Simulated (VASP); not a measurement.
Wanted: the native input for a VASP 6.6.1 run.

```
Task                   : electric field gradients
Functional             : PBE
Potentials or basis    : VASP PAW PBE potentials, release 64 (Be)
Cutoff                 : 520 eV
k mesh                 : 20 × 20 × 20
Occupations            : fermi-dirac, width 0.05 eV
Spin                   : no spin polarisation
Dipole correction      : no
Further INCAR settings : ALGO = Normal; EDIFF = 1e-08; NBANDS = 7
```

The structure of Be lies in POSCAR:

```
Be
1.0
   -1.2333381351      1.2333381351      1.2333381351
    1.2333381351     -1.2333381351      1.2333381351
    1.2333381351      1.2333381351     -1.2333381351
Be
1
Direct
    0.0000000000      0.0000000000      0.0000000000
```

This isn't the form of Be at room conditions, which is hcp.

These files were run (other wordings do the same):

INCAR

```
PREC = Accurate
ENCUT = 520
EDIFF = 1E-8
ISMEAR = -1
SIGMA = 0.05
LREAL = False
LASPH = True
NELM = 80
ALGO = Normal
ISIF = 2
LWAVE = False
LCHARG = False
GGA = PE
LEFG = True
NBANDS = 7
```

KPOINTS

```
regular mesh
0
Gamma
  20 20 20
```

Potentials or basis: VASP PAW PBE potentials, release 64 (Be).

Run with:

```console
$ cat potpaw_PBE.64/Be/POTCAR > POTCAR
$ mpirun -np 1 vasp_std > vasp.out
```

Results of the run:

```yaml
Pressure: 5.6 GPa
Band_gap_on_the_k_mesh: zero (bands 1 and 2 overlap by 5.47 eV)
Largest_electric_field_gradient_by_atom: zero within the noise of the run
```

Caveat: the cell stands under pressure.

Wall time 7 s on 1 thread of Intel Xeon 8259CL (shared host), peak memory 0.12 GiB.
